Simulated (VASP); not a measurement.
## CdHg2Se3: relaxation of cell and atoms with PBE

The system is CdHg2Se3.

```
CELL_PARAMETERS angstrom
-2.12498 2.12498 9.01553
2.12498 -2.12498 9.01553
2.12498 2.12498 -9.01553
ATOMIC_POSITIONS crystal
Cd 0.50000 0.50000 0.00000
Hg 0.83333 0.83333 0.00000
Hg 0.16667 0.16667 0.00000
Se 0.25000 0.75000 0.50000
Se 0.58333 0.08333 0.50000
Se 0.91667 0.41667 0.50000
```

| Item | Value |
| --- | --- |
| Program | VASP 6.6.1 |
| Task | relaxation of cell and atoms |
| Functional | PBE |
| Potentials or basis | VASP PAW PBE potentials, release 64 (Cd, Hg, Se) |
| Cutoff | 600 eV |
| k mesh | 6 × 6 × 6 |
| Occupations | gaussian, width 0.1 eV |
| Spin | no spin polarisation |
| Dipole correction | no |
| Further INCAR settings | ALGO = Normal; EDIFF = 1e-07; IBRION = 2; EDIFFG = -0.04; NSW = 90; ISIF = 3 |

| Item | Value |
| --- | --- |
| Relaxed volume | 30.48 Å³/atom |
| Relaxed cell | a = 9.861 Å, b = 9.861 Å, c = 9.861 Å, α = 154.09°, β = 154.09°, γ = 36.98° |
| Space group after relaxing (to 0.1 Å) | I-4m2 (No. 119) |
| Energy gained by relaxing | 64.3 meV/atom |
| Ionic steps | 7 |
| Pressure after relaxing | 0.0 GPa |
| Largest force after relaxing | 0.024 eV/Å |
| Band gap on the k mesh | zero (filled and empty bands touch) |

Forces in eV/Å, atoms in the order of the input:
```
Cd   0.000  0.000  0.000
Hg   0.000  0.000  0.024
Hg   0.000  0.000 -0.024
Se   0.000  0.000  0.000
Se   0.000  0.000  0.004
Se   0.000  0.000 -0.004
```

The path:
```tsv
step	energy change (eV)	largest force (eV/Å)	pressure (GPa)	volume (Å³)
1	0.0000	0.2145	6.79	162.84
2	-0.3370	0.0685	-1.73	191.46
3	-0.3839	0.0948	0.02	183.00
4	-0.3838	0.0933	-0.08	183.42
5	-0.3846	0.0663	-0.07	183.40
6	-0.3855	0.0429	-0.06	183.33
7	-0.3858	0.0244	0.05	182.87
```

Final structure:
```
Cd Hg Se
1.0
    -2.21103    2.21103    9.35183
     2.21103   -2.21103    9.35183
     2.21103    2.21103   -9.35183
Cd Hg Se
1 2 3
Direct
  0.50000 0.50000 0.00000
  0.83368 0.83368 0.00000
  0.16632 0.16632 0.00000
  0.25000 0.75000 0.50000
  0.58199 0.08199 0.50000
  0.91801 0.41801 0.50000
```

Levels at points of the mesh, in eV from the Fermi level:
| k point | band 24 | band 25 | band 26 | band 27 | band 28 | band 29 | band 30 | band 31 |
| --- | --- | --- | --- | --- | --- | --- | --- | --- |
| (0.00, 0.00, 0.00) | -1.43 | -0.59 | -0.06 | -0.05 | -0.05 | 2.63 | 3.03 | 3.37 |
| (0.50, 0.00, 0.00) | -1.01 | -0.82 | -0.77 | -0.75 | 1.32 | 2.13 | 2.74 | 5.65 |
| (0.50, 0.50, 0.00) | -2.10 | -2.06 | -1.90 | -1.88 | 2.75 | 3.15 | 3.25 | 4.05 |
| (0.50, 0.50, 0.50) | -0.71 | -0.71 | -0.49 | -0.49 | 1.39 | 1.73 | 3.00 | 3.16 |

Wall time 47 min on 1 thread of Intel(R) Xeon(R) Platinum 8488C (Sapphire Rapids), with other jobs on the host, peak memory 1.1 GiB.

Caveat: semilocal functionals underestimate gaps, and a narrow one can read as zero; spin-orbit coupling is left out, which moves the levels of the heavy elements.
